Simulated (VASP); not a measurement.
# InP: single point with PBE

Crystal: InP.

```xyz
2
Lattice="0.0000 2.9305 2.9305 2.9305 0.0000 2.9305 2.9305 2.9305 0.0000" Properties=species:S:1:pos:R:3 pbc="T T T"
In    0.0000    0.0000    0.0000
P     1.4652    1.4652    1.4652
```

```json
{"Program": "VASP 6.6.1", "Task": "single point", "Functional": "PBE", "Potentials or basis": "VASP PAW PBE potentials, release 64 (In_d, P)", "Cutoff": "500 eV", "k mesh": "4 × 4 × 4", "Occupations": "gaussian, width 0.02 eV", "Spin": "no spin polarisation"}
```

```json
{
 "Pressure": "3.5 GPa",
 "Band gap on the k mesh": "0.70 eV"
}
```

Levels at points of the mesh, in eV from the valence-band top:
```
           k point  band 7  band 8  band 9  band 10  band 11  band 12
(0.00, 0.00, 0.00)    0.00    0.00    0.00     0.70     4.06     4.06
(0.50, 0.00, 0.00)   -5.75   -0.98   -0.98     1.48     4.78     4.78
(0.50, 0.50, 0.00)   -5.77   -2.33   -2.33     1.74     2.25     9.22
```

It took 7 s on 1 thread of Intel(R) Xeon(R) Processor (Emerald Rapids), on a shared host, peak memory 0.16 GiB.

Caveat: the k points lie up to 0.46 Å⁻¹ apart; semilocal functionals underestimate gaps, and a narrow one can read as zero; spin-orbit coupling is left out, which moves the levels of the heavy elements.
